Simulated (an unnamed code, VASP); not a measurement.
RbCl: VASP beside the unnamed code

INCAR

```
SYSTEM = RbCl
  PREC = Accurate
  ENCUT = 500
  EDIFF = 1E-6
  ISMEAR = -1
  SIGMA = 0.05
  LREAL = .False.
  LASPH = .True.
  NELM = 120
  ALGO = Normal
  ISIF = 2
  LWAVE = .False.
  LCHARG = .False.
  GGA = PS
  NBANDS = 15
  GGA_COMPAT = .False.
```

Contents of KPOINTS:

```
regular mesh
0
Gamma
  7 7 7
  0 0 0
```

The input POSCAR:

```
RbCl
1.0
    0.0000000000      3.2071649199      3.2071649199
    3.2071649199      0.0000000000      3.2071649199
    3.2071649199      3.2071649199      0.0000000000
Rb Cl
1 1
Direct
    0.0000000000      0.0000000000      0.0000000000
    0.5000000000      0.5000000000      0.5000000000
```

Contents of input.yaml:

```yaml
crystal:
  lattice:
    - [0.0, 3.2071649199, 3.2071649199]
    - [3.2071649199, 0.0, 3.2071649199]
    - [3.2071649199, 3.2071649199, 0.0]
  atoms:
    - { symbol: Rb, position: [0.0, 0.0, 0.0] }
    - { symbol: Cl, position: [0.5, 0.5, 0.5] }
kpoints:
  mp_grid: { grid: [7, 7, 7] }
scf:
  occupations: { method: fermi_dirac, width: 0.05 }
hamiltonian:
  xc: pbesol
  pseudopotentials: { kind: all_electron, lapw: { basis_error: 0.0005 } }
output:
  forces: true
  stress: true
  eigenvalues: true
```

Change from the starting cell: volume scaled by 0.94.

Alike in both runs: task single point; functional PBEsol; k mesh 7 × 7 × 7; occupations fermi-dirac, width 0.05 eV; no spin polarisation.

|  | VASP | unnamed code |
| --- | --- | --- |
| version | VASP 6.6.1 | unnamed code |
| potentials or method | VASP PAW PBE potentials, release 64 (Rb_sv, Cl), cutoff 500 eV | all-electron LAPW, scalar-relativistic |

```csv
,VASP,unnamed code,unnamed code less VASP
gap on the k mesh at the Fermi level (eV),5.08,5.08,+0.005
least direct gap on the mesh (eV),5.08,5.08,+0.005
pressure (GPa),1.2,1.1,-0.03
```

VASP's potentials were made for PBE, not for PBEsol. The unnamed code ran all-electron here, and VASP with PAW potentials.

Cost of the runs:

- unnamed code: 4.4 s of wall time on 1 thread of an Arm Neoverse V2, started by `dft run input.yaml --threads 1 --pin off --max-ram 3072MiB --backend cpu --events-out ev --progress --plain --runs-dir out`.

Each time is that of a single run on a shared host, so it is rough. A run may also have computed things that aren't shown. The unnamed code was a development build.
